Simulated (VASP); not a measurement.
# Dy2Ti (P-4m2) in VASP: single point with PBE

Aim: the single point of Dy2Ti with PBE.

Program: VASP 6.6.1. These are calculated values, not measurements. Logs are shortened: lines on timing, memory, paths and dates and some standing lists are left out, and cuts for length are marked.

### Step 1. The cell of the first run

It takes space group P-4m2 (No. 115, tetragonal). The conventional cell has a = 5.228 Å, b = 5.228 Å, c = 3.244 Å, α = 90.00°, β = 90.00°, γ = 90.00°. Dy (site symmetry 2mm) has 4 Ti at 2.96 to 3.21 Å and 6 Dy at 3.24 to 3.73 Å within 3.9 Å. Within 3.9 Å of Ti (site symmetry -4m2) lie 8 Dy at 2.96 to 3.21 Å and 2 Ti at 3.24 Å.

The cell was generated, and may not be a known phase.

### Step 2. Single point, PBE

INCAR reads:

```
SYSTEM = Dy2Ti
ALGO = Normal
EDIFF = 1E-6
ENCUT = 600
GGA = PE
GGA_COMPAT = .FALSE.
ISIF = 2
ISMEAR = 0
LASPH = .TRUE.
LCHARG = .FALSE.
LMAXMIX = 6
LREAL = .FALSE.
LWAVE = .FALSE.
NBANDS = 33
NELM = 200
PREC = Accurate
SIGMA = 0.2
```

KPOINTS reads:

```
k-points
0
G
  5 5 5
  0 0 0
```

POSCAR reads:

```
Dy2Ti
1.0
    5.2284625819      0.0000000000      0.0000000000
    0.0000000000      5.2284625819      0.0000000000
    0.0000000000      0.0000000000      3.2437100666
Dy Ti
2 1
Direct
    0.5000000000      0.0000000000      0.5723491979
    0.0000000000      0.5000000000      0.4276508021
    0.0000000000      0.0000000000      0.0000000000
```

Potentials or basis: VASP PAW PBE potentials, release 64 (Dy, Ti_sv).

Run with:

```sh
> cat potpaw_PBE.64/Dy/POTCAR potpaw_PBE.64/Ti_sv/POTCAR > POTCAR
> mpirun -np 1 vasp_std > vasp.out
```

OUTCAR:

```text
SYSTEM = Dy2Ti
   EDIFF = 1E-6
   ENCUT = 600
   GGA = PE
   ISIF = 2
   ISMEAR = 0
   LASPH = .TRUE.
   LREAL = .FALSE.
   NELM = 200
   PREC = Accurate

 ion  position               nearest neighbor table
   1  0.500  0.000  0.572-   3 2.96   3 2.96   3 3.21   3 3.21
   2  0.000  0.500  0.428-   3 2.96   3 2.96   3 3.21   3 3.21
   3  0.000  0.000  0.000-   1 2.96   2 2.96   2 2.96   1 2.96   1 3.21   2 3.21   1 3.21   2 3.21

  LATTYP: Found a simple tetragonal cell.
 ALAT       =     5.2284625819
 C/A-ratio  =     0.6203946219

  Lattice vectors:

 A1 = (   5.2284625819,   0.0000000000,   0.0000000000)
 A2 = (   0.0000000000,   5.2284625819,   0.0000000000)
 A3 = (   0.0000000000,   0.0000000000,   3.2437100666)

Analysis of symmetry for initial positions (statically):
=====================================================================
 Subroutine PRICEL returns:
 Original cell was already a primitive cell.

 Routine SETGRP: Setting up the symmetry group for a
 simple tetragonal supercell.

 Subroutine GETGRP returns: Found  8 space group operations
 (whereof  8 operations were pure point group operations)
 out of a pool of 16 trial point group operations.

The static configuration has the point symmetry D_2d.

Analysis of symmetry for dynamics (positions and initial velocities):
=====================================================================
 Subroutine PRICEL returns:
 Original cell was already a primitive cell.

 Routine SETGRP: Setting up the symmetry group for a
 simple tetragonal supercell.

 Subroutine GETGRP returns: Found  8 space group operations
 (whereof  8 operations were pure point group operations)
 out of a pool of 16 trial point group operations.

The dynamic configuration has the point symmetry D_2d.

 Subroutine INISYM returns: Found  8 space group operations
 (whereof  8 operations are pure point group operations),
 and found     1 'primitive' translations

----------------------------------------------------------------------------------------

                                     Primitive cell

  volume of cell :      88.6727

  direct lattice vectors                    reciprocal lattice vectors
     5.228462582  0.000000000  0.000000000     0.191260812  0.000000000  0.000000000
     0.000000000  5.228462582  0.000000000     0.000000000  0.191260812  0.000000000
     0.000000000  0.000000000  3.243710067     0.000000000  0.000000000  0.308288959

  length of vectors
     5.228462582  5.228462582  3.243710067     0.191260812  0.191260812  0.308288959

  position of ions in fractional coordinates (direct lattice)
     0.500000000  0.000000000  0.572349198
     0.000000000  0.500000000  0.427650802
     0.000000000  0.000000000  0.000000000

  ion indices of the primitive-cell ions
   primitive index   ion index
                 1           1
                 2           2
                 3           3

----------------------------------------------------------------------------------------

 KPOINTS: k-points

Automatic generation of k-mesh.
 Grid dimensions read from file:
 generate k-points for:    5    5    5

 Generating k-lattice:

  Cartesian coordinates                     Fractional coordinates (reciprocal lattice)
     0.038252162  0.000000000  0.000000000     0.200000000  0.000000000  0.000000000
     0.000000000  0.038252162  0.000000000     0.000000000  0.200000000  0.000000000
     0.000000000  0.000000000  0.061657792     0.000000000  0.000000000  0.200000000

  Length of vectors
     0.038252162  0.038252162  0.061657792

  Shift w.r.t. Gamma in fractional coordinates (k-lattice)
     0.000000000  0.000000000  0.000000000

 Subroutine IBZKPT returns following result:
 ===========================================

 Found     18 irreducible k-points:

 Following reciprocal coordinates:
            Coordinates               Weight
  0.000000  0.000000  0.000000      1.000000
  0.200000  0.000000  0.000000      4.000000
  0.400000  0.000000  0.000000      4.000000
  0.200000  0.200000  0.000000      4.000000
  0.400000  0.200000  0.000000      8.000000
  0.400000  0.400000  0.000000      4.000000
[... 10 lines left out ...]
  0.400000  0.200000  0.400000     16.000000
  0.400000  0.400000  0.400000      8.000000
   k-points           NKPTS =     18   k-points in BZ     NKDIM =     18   number of bands    NBANDS=     33
   number of dos      NEDOS =    301   number of ions     NIONS =      3
   total plane-waves  NPLWV =  49392
   dimension x,y,z NGX =    42 NGY =   42 NGZ =   28
   dimension x,y,z NGXF=    84 NGYF=   84 NGZF=   56
   ions per type =               2   1
   NGX,Y,Z   is equivalent  to a cutoff of  13.35, 13.35, 14.35 a.u.
   NGXF,Y,Z  is equivalent  to a cutoff of  26.71, 26.71, 28.70 a.u.
 SYSTEM =  Dy2Ti
   PREC   = accura    normal or accurate (medium, high low for compatibility)
   ISTART =      0    job   : 0-new  1-cont  2-samecut
   ICHARG =      2    charge: 1-file 2-atom 10-const
   ISPIN  =      1    spin polarized calculation?
   LNONCOLLINEAR =      F non collinear calculations
   LSORBIT =      F    spin-orbit coupling
   LASPH  =      T    aspherical Exc in radial PAW
   ENCUT  =  600.0 eV  44.10 Ry    6.64 a.u.  10.44 10.44  6.48*2*pi/ulx,y,z
   NELM   =    200;   NELMIN=  2; NELMDL= -5     # of ELM steps
   EDIFF  = 0.1E-05   stopping-criterion for ELM
   LREAL  =      F    real-space projection
   EDIFFG = 0.1E-04   stopping-criterion for IOM
   NSW    =      0    number of steps for IOM
   IBRION =     -1    ionic relax: 0-MD 1-quasi-New 2-CG
   NFREE  =      0    steps in history (QN), initial steepest desc. (CG)
   ISIF   =      2    stress and relaxation
   ISYM   =      2    0-nonsym 1-usesym 2-fastsym
   POTIM  = 0.5000    time-step for ionic-motion
   TEBEG  =    0.0;   TEEND  =   0.0 temperature during run
   PSTRESS=    0.0 pullay stress
   NELECT =      52.0000    total number of electrons
   NUPDOWN=      -1.0000    fix difference up-down
   EMIN   =  10.00;   EMAX   =-10.00  energy-range for DOS
   EFERMI =   0.00;   METHOD = LEGACY
   ISMEAR =     0;   SIGMA  =   0.20  broadening in eV -4-tet -1-fermi 0-gaus
   EFERMI_NEDOS =   21; number of points for ismear=-14 and -15
   IALGO  =     38    algorithm
   IMIX   =      4    mixing-type and parameters
     AMIX     =   0.40;   BMIX     =  1.00
     AMIX_MAG =   1.60;   BMIX_MAG =  1.00
  volume/ion in A,a.u.               =      29.56       199.46
  Fermi-wavevector in a.u.,A,eV,Ry     =   1.370290  2.589473 25.547600  1.877696
  Thomas-Fermi vector in A             =   2.496090
   LORBIT       =      0    0 simple, 1 ext, 2 COOP (PROOUT), +10 PAW based schemes
   GGA     = PE    functional components
   LHFCALC =     F    Hartree Fock is set to
   AEXX    =    0.0000 exact exchange contribution
   IVDW    =     0    specifies the selected vdW correction
   LEPSILON=     F    determine dielectric tensor
   LRPA    =     F    only Hartree local field effects (RPA)
 non-spin polarized calculation
 Gauss-broadening in eV      SIGMA  =   0.20
  energy-cutoff  :      600.00
  volume of cell :       88.67
 maximum number of plane-waves:      2985
 NGX is ok and might be reduce to    42

 number of electron      52.0000014 magnetization

 Free energy of the ion-electron system (eV)
  ---------------------------------------------------
  ext. energy  EPLUGINS =         0.00000000
  ---------------------------------------------------
  free energy    TOTEN  =       -15.33124789 eV

  energy without entropy =      -14.27346468  energy(sigma->0) =      -14.80235629

 E-fermi :   2.9745     XC(G=0):  -9.8239

 val. band max:        2.9738443626   @ k =   0.4000   0.4000   0.2000
 cond. band min:       2.9749459182   @ k =   0.0000   0.0000   0.4000
 fundamental gap:      0.0011015556
 Fermi energy:         2.9744900790

 k-point     1 :       0.0000    0.0000    0.0000
  band No.  band energies     occupation
      1     -53.6752      2.00000
      2     -41.9921      2.00000
      3     -41.9691      2.00000
      4     -29.9486      2.00000
      5     -29.9486      2.00000
      6     -29.8938      2.00000
[... 25 lines left out ...]
     32       4.2281      0.00000
     33       4.2281      0.00000

 k-point     2 :       0.2000    0.0000    0.0000
  band No.  band energies     occupation
      1     -53.6752      2.00000
      2     -41.9901      2.00000
      3     -41.9715      2.00000
      4     -29.9485      2.00000
      5     -29.9458      2.00000
      6     -29.8938      2.00000
[... 25 lines left out ...]
     32       4.2270      0.00000
     33       4.3877      0.00000

 k-point     3 :       0.4000    0.0000    0.0000
  band No.  band energies     occupation
      1     -53.6752      2.00000
      2     -41.9846      2.00000
      3     -41.9775      2.00000
      4     -29.9485      2.00000
      5     -29.9413      2.00000
      6     -29.8938      2.00000
[... 25 lines left out ...]
     32       4.0479      0.00000
     33       4.0517      0.00000

 k-point     4 :       0.2000    0.2000    0.0000
  band No.  band energies     occupation
      1     -53.6752      2.00000
      2     -41.9885      2.00000
      3     -41.9734      2.00000
      4     -29.9458      2.00000
      5     -29.9458      2.00000
      6     -29.8938      2.00000
[... 25 lines left out ...]
     32       4.2216      0.00000
     33       4.4009      0.00000

 k-point     5 :       0.4000    0.2000    0.0000
  band No.  band energies     occupation
      1     -53.6751      2.00000
      2     -41.9841      2.00000
      3     -41.9783      2.00000
      4     -29.9457      2.00000
      5     -29.9412      2.00000
      6     -29.8938      2.00000
[... 388 lines left out ...]
 k-point    16 :       0.2000    0.2000    0.4000
  band No.  band energies     occupation
      1     -53.6654      2.00000
      2     -41.9303      2.00000
      3     -41.9155      2.00000
      4     -30.0075      2.00000
      5     -29.9327      2.00000
      6     -29.9326      2.00000
[... 25 lines left out ...]
     32       3.8195      0.00000
     33       4.0189      0.00000

 k-point    17 :       0.4000    0.2000    0.4000
  band No.  band energies     occupation
      1     -53.6654      2.00000
      2     -41.9257      2.00000
      3     -41.9201      2.00000
      4     -30.0091      2.00000
      5     -29.9326      2.00000
      6     -29.9326      2.00000
[... 25 lines left out ...]
     32       3.9365      0.00000
     33       4.0064      0.00000

 k-point    18 :       0.4000    0.4000    0.4000
  band No.  band energies     occupation
      1     -53.6654      2.00000
      2     -41.9240      2.00000
      3     -41.9219      2.00000
      4     -30.0108      2.00000
      5     -29.9326      2.00000
      6     -29.9326      2.00000
[... 25 lines left out ...]
     32       4.4182      0.00000
     33       4.7813      0.00000

------------------------ aborting loop because EDIFF is reached ----------------------------------------

  FORCE on cell =-STRESS in cart. coord.  units (eV):
  Direction    XX          YY          ZZ          XY          YZ          ZX
  --------------------------------------------------------------------------------------
  -------------------------------------------------------------------------------------
  Total       -0.1672636     -0.1672636     -0.8156071      0.0000000      0.0000000      0.0000000
  in kB       -3.0221918     -3.0221918    -14.7367447      0.0000000      0.0000000      0.0000000
  external PRESSURE =      -6.9270428 kB  Pullay stress =       0.0000000 kB

 VOLUME and BASIS-vectors are now :
 -----------------------------------------------------------------------------
  energy-cutoff  :      600.00
  volume of cell :       88.67
      direct lattice vectors                 reciprocal lattice vectors
     5.228462582  0.000000000  0.000000000     0.191260812  0.000000000  0.000000000
     0.000000000  5.228462582  0.000000000     0.000000000  0.191260812  0.000000000
     0.000000000  0.000000000  3.243710067     0.000000000  0.000000000  0.308288959

 POSITION                                       TOTAL-FORCE (eV/Angst)
 -----------------------------------------------------------------------------------
      2.61423      0.00000      1.85653        -0.000000      0.000000      0.021328
      0.00000      2.61423      1.38718         0.000000      0.000000     -0.021328
      0.00000      0.00000      0.00000         0.000000     -0.000000      0.000000
 -----------------------------------------------------------------------------------
    total drift:                                0.000000     -0.000000     -0.000000

  FREE ENERGIE OF THE ION-ELECTRON SYSTEM (eV)
  ---------------------------------------------------
  free  energy   TOTEN  =       -15.3312478924 eV

  energy  without entropy=      -14.2734646815  energy(sigma->0) =      -14.80235629
```

Wall time 6.5 min (1 thread of Intel Xeon (Emerald Rapids), shared host); peak memory 0.26 GiB.

What came out:

- Free energy: -15.3312 eV
- Pressure: -0.7 GPa
- Largest force: 0.021 eV/Å
- Band gap on the k mesh: zero (bands 26 and 27 overlap by 0.08 eV)

Forces in eV/Å, atoms in the order of the input:
```
Dy   0.000  0.000  0.021
Dy   0.000  0.000 -0.021
Ti   0.000  0.000  0.000
```

Caveat: the k points lie up to 0.39 Å⁻¹ apart; spin-orbit coupling is left out, which moves the levels of the heavy elements; semilocal functionals describe open f shells poorly, which spoils levels, moments and volumes. Spin polarisation is off, so any magnetic state and its effect on volume and gap are missing.
